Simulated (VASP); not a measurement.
Set up this calculation in VASP 6.6.1, as the native input.

| Quantity | Value |
| --- | --- |
| Task | single point |
| Functional | LDA |
| Potentials or basis | VASP PAW LDA potentials, release 64 (Ga_d, N) |
| Cutoff | 600 eV |
| k mesh | 12 × 12 × 6 |
| Occupations | gaussian, width 0.02 eV |
| Spin | no spin polarisation |
| Dipole correction | no |
| Further INCAR settings | ALGO = Normal; EDIFF = 1e-06; NBANDS = 26 |

The structure of GaN lies in POSCAR:

```
GaN
1.0
    3.1516479264      0.0000000000      0.0000000000
   -1.5758239632      2.7294071680      0.0000000000
    0.0000000000      0.0000000000      5.1383408916
Ga N
2 2
Direct
    0.3333333333      0.6666666667      0.0003137831
    0.6666666667      0.3333333333      0.5003137831
    0.3333333333      0.6666666667      0.3766862169
    0.6666666667      0.3333333333      0.8766862169
```

These files were run (other wordings do the same):

INCAR

```
PREC     = Accurate       # precision mode
ENCUT    = 600            # plane-wave cutoff, eV
EDIFF    = 1E-6           # SCF threshold, eV
ISMEAR   = 0              # smearing method
SIGMA    = 0.02           # smearing width, eV
LREAL    = F              # projectors in reciprocal space
LASPH    = T              # aspherical terms in the spheres
NELM     = 120            # most SCF steps
ALGO     = Normal         # electronic algorithm
ISIF     = 2              # what is computed and relaxed
LWAVE    = F              # write WAVECAR
LCHARG   = F              # write CHGCAR
NBANDS   = 26             # bands
GGA_COMPAT= F
```

KPOINTS

```
Automatic mesh
0
Gamma
  12 12 6
```

Potentials or basis: VASP PAW LDA potentials, release 64 (Ga_d, N).

Launch:

```sh
$ cat potpaw_LDA.64/Ga_d/POTCAR potpaw_LDA.64/N/POTCAR > POTCAR
$ mpirun -np 1 vasp_std > vasp.out
```

Results of the run:

| Quantity | Value |
| --- | --- |
| Pressure | 1.0 GPa |
| Band gap on the k mesh | 2.15 eV |

Run time: 2.5 min on 1 thread of Oxide Virtual Turin-like Processor, with other jobs on the host, peak memory 0.18 GiB.
